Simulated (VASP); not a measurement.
# GaAs in VASP: a series of runs

The runs below take GaAs through single point, with PBE+D3(BJ).

Program: VASP 6.6.1. These are calculated values, not measurements. Logs are shortened: lines on timing, memory, paths and dates and some standing lists are left out, and cuts for length are marked.

**1. The cell of the first run**

The cell holds a slab with vacuum, 4 atoms: a = 4.024 Å, b = 4.024 Å, c = 18.675 Å, α = 90.00°, β = 90.00°, γ = 120.00°.

**2. Single point, PBE+D3(BJ) (layers slid over each other)**

INCAR reads:

```
PREC = Accurate
ENCUT = 400
EDIFF = 1E-6
ISMEAR = 0
SIGMA = 0.05
LREAL = F
LASPH = T
NELM = 120
ALGO = Normal
ISIF = 2
LWAVE = F
LCHARG = F
LDIPOL = T
IDIPOL = 3
DIPOL = 0.5 0.5 0.376
GGA = PE
IVDW = 12
NBANDS = 26
GGA_COMPAT = F
NELMDL = -8
```

KPOINTS reads:

```
Automatic mesh
0
Gamma
  9 9 1
```

POSCAR reads:

```
GaAs
1.0
    4.0241507464      0.0000000000      0.0000000000
   -2.0120753732      3.4850167751      0.0000000000
    0.0000000000      0.0000000000     18.6752064610
Ga As
2 2
Direct
    0.3333333333      0.6666666667      0.2724255414
    1.3333333333     -0.3333333333      0.5105810466
    0.6666666667      0.3333333333      0.2409611915
    1.0000000000      0.0000000000      0.4791166967
```

Potentials or basis: VASP PAW PBE potentials, release 64 (Ga_d, As).

The run is started by

```
cat potpaw_PBE.64/Ga_d/POTCAR potpaw_PBE.64/As/POTCAR > POTCAR
mpirun -np 1 vasp_std > vasp.out
```

OUTCAR:

```text
PREC = Accurate
   ENCUT = 400
   EDIFF = 1E-6
   ISMEAR = 0
   LREAL = F
   LASPH = T
   NELM = 120
   ISIF = 2
   GGA = PE
   IVDW = 12
   NELMDL = -8
 IVDW          = 12

 ion  position               nearest neighbor table
   1  0.333  0.667  0.272-   3 2.40   3 2.40   3 2.40
   2  0.333  0.667  0.511-   4 2.40   4 2.40   4 2.40
   3  0.667  0.333  0.241-   1 2.40   1 2.40   1 2.40
   4  0.000  0.000  0.479-   2 2.40   2 2.40   2 2.40

  LATTYP: Found a hexagonal cell.
 ALAT       =     4.0241507464
 C/A-ratio  =     4.6407820278

  Lattice vectors:

 A1 = (   4.0241507464,   0.0000000000,   0.0000000000)
 A2 = (  -2.0120753732,   3.4850167751,   0.0000000000)
 A3 = (   0.0000000000,   0.0000000000,  18.6752064610)

Analysis of symmetry for initial positions (statically):
=====================================================================
 Subroutine PRICEL returns:
 Original cell was already a primitive cell.

 Routine SETGRP: Setting up the symmetry group for a
 hexagonal supercell.

 Subroutine GETGRP returns: Found  6 space group operations
 (whereof  6 operations were pure point group operations)
 out of a pool of 24 trial point group operations.

The static configuration has the point symmetry C_3v.

Analysis of symmetry for dynamics (positions and initial velocities):
=====================================================================
 Subroutine PRICEL returns:
 Original cell was already a primitive cell.

 Routine SETGRP: Setting up the symmetry group for a
 hexagonal supercell.

 Subroutine GETGRP returns: Found  6 space group operations
 (whereof  6 operations were pure point group operations)
 out of a pool of 24 trial point group operations.

The dynamic configuration has the point symmetry C_3v.

 Subroutine INISYM returns: Found  6 space group operations
 (whereof  6 operations are pure point group operations),
 and found     1 'primitive' translations

----------------------------------------------------------------------------------------

                                     Primitive cell

  volume of cell :     261.9054

  direct lattice vectors                    reciprocal lattice vectors
     4.024150746  0.000000000  0.000000000     0.248499637  0.143471332  0.000000000
    -2.012075373  3.485016775  0.000000000     0.000000000  0.286942665  0.000000000
     0.000000000  0.000000000 18.675206461     0.000000000  0.000000000  0.053546931

  length of vectors
     4.024150746  4.024150746 18.675206461     0.286942665  0.286942665  0.053546931

  position of ions in fractional coordinates (direct lattice)
     0.333333333  0.666666667  0.272425541
     0.333333333  0.666666667  0.510581047
     0.666666667  0.333333333  0.240961191
     0.000000000  0.000000000  0.479116697

  ion indices of the primitive-cell ions
   primitive index   ion index
                 1           1
                 2           2
                 3           3
                 4           4

----------------------------------------------------------------------------------------

 KPOINTS: Automatic mesh

Automatic generation of k-mesh.
 Grid dimensions read from file:
 generate k-points for:    9    9    1

 Generating k-lattice:

  Cartesian coordinates                     Fractional coordinates (reciprocal lattice)
     0.027611071  0.015941259  0.000000000     0.111111111  0.000000000  0.000000000
     0.000000000  0.031882518  0.000000000     0.000000000  0.111111111  0.000000000
     0.000000000  0.000000000  0.053546931     0.000000000  0.000000000  1.000000000

  Length of vectors
     0.031882518  0.031882518  0.053546931

  Shift w.r.t. Gamma in fractional coordinates (k-lattice)
     0.000000000  0.000000000  0.000000000

 Subroutine IBZKPT returns following result:
 ===========================================

 Found     12 irreducible k-points:

 Following reciprocal coordinates:
            Coordinates               Weight
  0.000000  0.000000  0.000000      1.000000
  0.111111  0.000000  0.000000      6.000000
  0.222222  0.000000  0.000000      6.000000
  0.333333  0.000000  0.000000      6.000000
  0.444444  0.000000  0.000000      6.000000
  0.111111  0.111111  0.000000      6.000000
  0.222222  0.111111  0.000000     12.000000
  0.333333  0.111111  0.000000     12.000000
  0.444444  0.111111  0.000000      6.000000
  0.222222  0.222222  0.000000      6.000000
  0.333333  0.222222  0.000000     12.000000
  0.333333  0.333333  0.000000      2.000000
   k-points           NKPTS =     12   k-points in BZ     NKDIM =     12   number of bands    NBANDS=     26
   number of dos      NEDOS =    301   number of ions     NIONS =      4
   total plane-waves  NPLWV =  98784
   dimension x,y,z NGX =    28 NGY =   28 NGZ =  126
   dimension x,y,z NGXF=    56 NGYF=   56 NGZF=  252
   ions per type =               2   2
   NGX,Y,Z   is equivalent  to a cutoff of  11.57, 11.57, 11.22 a.u.
   NGXF,Y,Z  is equivalent  to a cutoff of  23.13, 23.13, 22.43 a.u.
 SYSTEM =  unknown system
   PREC   = accura    normal or accurate (medium, high low for compatibility)
   ISTART =      0    job   : 0-new  1-cont  2-samecut
   ICHARG =      2    charge: 1-file 2-atom 10-const
   ISPIN  =      1    spin polarized calculation?
   LNONCOLLINEAR =      F non collinear calculations
   LSORBIT =      F    spin-orbit coupling
   LASPH  =      T    aspherical Exc in radial PAW
   ENCUT  =  400.0 eV  29.40 Ry    5.42 a.u.   6.56  6.56 30.45*2*pi/ulx,y,z
   NELM   =    120;   NELMIN=  2; NELMDL= -8     # of ELM steps
   EDIFF  = 0.1E-05   stopping-criterion for ELM
   LREAL  =      F    real-space projection
   EDIFFG = 0.1E-04   stopping-criterion for IOM
   NSW    =      0    number of steps for IOM
   IBRION =     -1    ionic relax: 0-MD 1-quasi-New 2-CG
   NFREE  =      0    steps in history (QN), initial steepest desc. (CG)
   ISIF   =      2    stress and relaxation
   ISYM   =      2    0-nonsym 1-usesym 2-fastsym
   POTIM  = 0.5000    time-step for ionic-motion
   TEBEG  =    0.0;   TEEND  =   0.0 temperature during run
   PSTRESS=    0.0 pullay stress
   NELECT =      36.0000    total number of electrons
   NUPDOWN=      -1.0000    fix difference up-down
   EMIN   =  10.00;   EMAX   =-10.00  energy-range for DOS
   EFERMI =   0.00;   METHOD = LEGACY
   ISMEAR =     0;   SIGMA  =   0.05  broadening in eV -4-tet -1-fermi 0-gaus
   EFERMI_NEDOS =   21; number of points for ismear=-14 and -15
   IALGO  =     38    algorithm
   IMIX   =      4    mixing-type and parameters
     AMIX     =   0.40;   BMIX     =  1.00
     AMIX_MAG =   1.60;   BMIX_MAG =  1.00
  volume/ion in A,a.u.               =      65.48       441.86
  Fermi-wavevector in a.u.,A,eV,Ry     =   0.844878  1.596588  9.712102  0.713819
  Thomas-Fermi vector in A             =   1.959977
   LORBIT       =      0    0 simple, 1 ext, 2 COOP (PROOUT), +10 PAW based schemes
   GGA     = PE    functional components
   LHFCALC =     F    Hartree Fock is set to
   AEXX    =    0.0000 exact exchange contribution
   IVDW    =    12    specifies the selected vdW correction
   LEPSILON=     F    determine dielectric tensor
   LRPA    =     F    only Hartree local field effects (RPA)
 non-spin polarized calculation
 Gauss-broadening in eV      SIGMA  =   0.05
  energy-cutoff  :      400.00
  volume of cell :      261.91
 maximum number of plane-waves:      4837
 NGX is ok and might be reduce to    28
   NGX = 13   NGY = 13   NGZ = 61

 number of electron      36.0000010 magnetization

 dipolmoment           0.000000      0.000000     -0.112827 electrons x Angstroem

 Free energy of the ion-electron system (eV)
  ---------------------------------------------------
  ext. energy  EPLUGINS =         0.00000000
  ---------------------------------------------------
  free energy    TOTEN  =       -14.95393967 eV

  energy without entropy =      -14.95393967  energy(sigma->0) =      -14.95393967

 E-fermi :  -1.7011     XC(G=0):  -4.2576

 val. band max:       -1.9106921519   @ k =   0.3333   0.3333   0.0000
 cond. band min:      -1.3714559570   @ k =   0.0000   0.0000   0.0000
 fundamental gap:      0.5392361949
 Fermi energy:        -1.7011158021

 k-point     1 :       0.0000    0.0000    0.0000
  band No.  band energies     occupation
      1     -17.0554      2.00000
      2     -16.9554      2.00000
      3     -16.9554      2.00000
      4     -16.8943      2.00000
      5     -16.8943      2.00000
      6     -16.3603      2.00000
[... 18 lines left out ...]
     25       2.7949      0.00000
     26       3.1574      0.00000

 k-point     2 :       0.1111    0.0000    0.0000
  band No.  band energies     occupation
      1     -17.0516      2.00000
      2     -16.9591      2.00000
      3     -16.9544      2.00000
      4     -16.8961      2.00000
      5     -16.8911      2.00000
      6     -16.3565      2.00000
[... 18 lines left out ...]
     25       2.9310      0.00000
     26       3.0181      0.00000

 k-point     3 :       0.2222    0.0000    0.0000
  band No.  band energies     occupation
      1     -17.0434      2.00000
      2     -16.9674      2.00000
      3     -16.9525      2.00000
      4     -16.9004      2.00000
      5     -16.8823      2.00000
      6     -16.3482      2.00000
[... 224 lines left out ...]
 k-point    11 :       0.3333    0.2222    0.0000
  band No.  band energies     occupation
      1     -17.0273      2.00000
      2     -16.9798      2.00000
      3     -16.9536      2.00000
      4     -16.9062      2.00000
      5     -16.8667      2.00000
      6     -16.3318      2.00000
[... 18 lines left out ...]
     25       4.2807      0.00000
     26       5.0823      0.00000

 k-point    12 :       0.3333    0.3333    0.0000
  band No.  band energies     occupation
      1     -17.0236      2.00000
      2     -16.9814      2.00000
      3     -16.9545      2.00000
      4     -16.9058      2.00000
      5     -16.8671      2.00000
      6     -16.3281      2.00000
[... 18 lines left out ...]
     25       4.8532      0.00000
     26       4.9858      0.00000

------------------------ aborting loop because EDIFF is reached ----------------------------------------

 vacuum level on the upper side and lower side of the slab       (xc-potential included)        -0.716         0.692

 Edisp (eV)   -0.70233

 E8    (eV) :    -0.3213

  FORCE on cell =-STRESS in cart. coord.  units (eV):
  Direction    XX          YY          ZZ          XY          YZ          ZX
  --------------------------------------------------------------------------------------
  -------------------------------------------------------------------------------------
  Total      -0.14930    -0.14930    -0.67146     0.00000     0.00000     0.00000
  in kB      -0.91335    -0.91335    -4.10756     0.00000     0.00000     0.00000
  external pressure =       -1.98 kB  Pullay stress =        0.00 kB

 VOLUME and BASIS-vectors are now :
 -----------------------------------------------------------------------------
  energy-cutoff  :      400.00
  volume of cell :      261.91
      direct lattice vectors                 reciprocal lattice vectors
     4.024150746  0.000000000  0.000000000     0.248499637  0.143471332  0.000000000
    -2.012075373  3.485016775  0.000000000     0.000000000  0.286942665  0.000000000
     0.000000000  0.000000000 18.675206461     0.000000000  0.000000000  0.053546931

 POSITION                                       TOTAL-FORCE (eV/Angst)
 -----------------------------------------------------------------------------------
     -0.00000      2.32334      5.08760         0.000000      0.000000      0.113770
     -0.00000      2.32334      9.53521        -0.000000      0.000000     -0.007771
      2.01208      1.16167      4.50000         0.000000     -0.000000      0.024954
      0.00000      0.00000      8.94760         0.000000      0.000000     -0.130953
 -----------------------------------------------------------------------------------
    total drift:                                0.000008     -0.000003     -0.001263

  FREE ENERGIE OF THE ION-ELECTRON SYSTEM (eV)
  ---------------------------------------------------
  free  energy   TOTEN  =       -15.6562677753 eV

  energy  without entropy=      -15.6562677752  energy(sigma->0) =      -15.65626778

 vacuum level on the upper side and lower side of the slab         2.197         3.652
```

Wall time 74 s (1 thread of Intel Xeon 8481C, shared host); peak memory 0.32 GiB.

What came out:

```yaml
Free_energy: -15.6563 eV
Largest_force: 0.131 eV/Å
Band_gap_on_the_k_mesh: 0.54 eV (least direct gap 0.62 eV)
Dispersion_energy_per_atom: -0.176 eV
```

Forces on the atoms (eV/Å):
```
Ga   0.000  0.000  0.114
Ga   0.000  0.000 -0.008
As   0.000  0.000  0.025
As   0.000  0.000 -0.131
```

Caveat: the cell differs from its parent crystal (layers slid over each other); semilocal functionals underestimate gaps, and a narrow one can read as zero.

**3. Single point, PBE+D3(BJ)**

INCAR reads:

```
SYSTEM = GaAs
PREC = Accurate
ENCUT = 400
EDIFF = 1E-6
ISMEAR = 0
SIGMA = 0.05
LREAL = .FALSE.
LASPH = .TRUE.
NELM = 120
ALGO = Normal
ISIF = 2
LWAVE = .FALSE.
LCHARG = .TRUE.
LDIPOL = .TRUE.
IDIPOL = 3
DIPOL = 0.5 0.5 0.394
GGA = PE
IVDW = 12
LELF = .TRUE.
LVHAR = .TRUE.
LVACPOTAV = .TRUE.
NBANDS = 26
GGA_COMPAT = .FALSE.
NELMDL = -8
```

KPOINTS reads:

```
Automatic mesh
0
G
  9 9 1
  0 0 0
```

POSCAR reads:

```
GaAs
1.0
    4.0241507464      0.0000000000      0.0000000000
   -2.0120753732      3.4850167751      0.0000000000
    0.0000000000      0.0000000000     18.6752064610
Ga As
2 2
Direct
    0.3333333333      0.6666666667      0.2724255414
    0.6666666667      0.3333333333      0.5469929600
    0.6666666667      0.3333333333      0.2409611915
    0.3333333333      0.6666666667      0.5155286101
```

Potentials or basis: VASP PAW PBE potentials, release 64 (Ga_d, As).

The run is started by

```
cat potpaw_PBE.64/Ga_d/POTCAR potpaw_PBE.64/As/POTCAR > POTCAR
mpirun -np 1 vasp_std > vasp.out
```

Run time: 96 s. Hardware: 1 thread of Intel Xeon 8481C, shared host; peak memory 0.33 GiB.

The run converged. Its results:

* Free energy: -15.5828 eV
* Largest force: 0.085 eV/Å
* Band gap on the k mesh: 0.38 eV (least direct gap 0.46 eV)
* Dispersion energy per atom: -0.159 eV

Forces in eV/Å, atoms in the order of the input:
```
Ga   0.000  0.000  0.085
Ga   0.000  0.000 -0.023
As   0.000  0.000  0.014
As   0.000  0.000 -0.076
```

Levels at points of the mesh, in eV from the valence-band top:
```
           k point  band 15  band 16  band 17  band 18  band 19  band 20  band 21  band 22
(0.00, 0.00, 0.00)    -0.95    -0.95    -0.08    -0.08     0.38     1.23     2.50     3.82
```

Caveat: semilocal functionals underestimate gaps, and a narrow one can read as zero.

(Continued in part 2 of 2.)
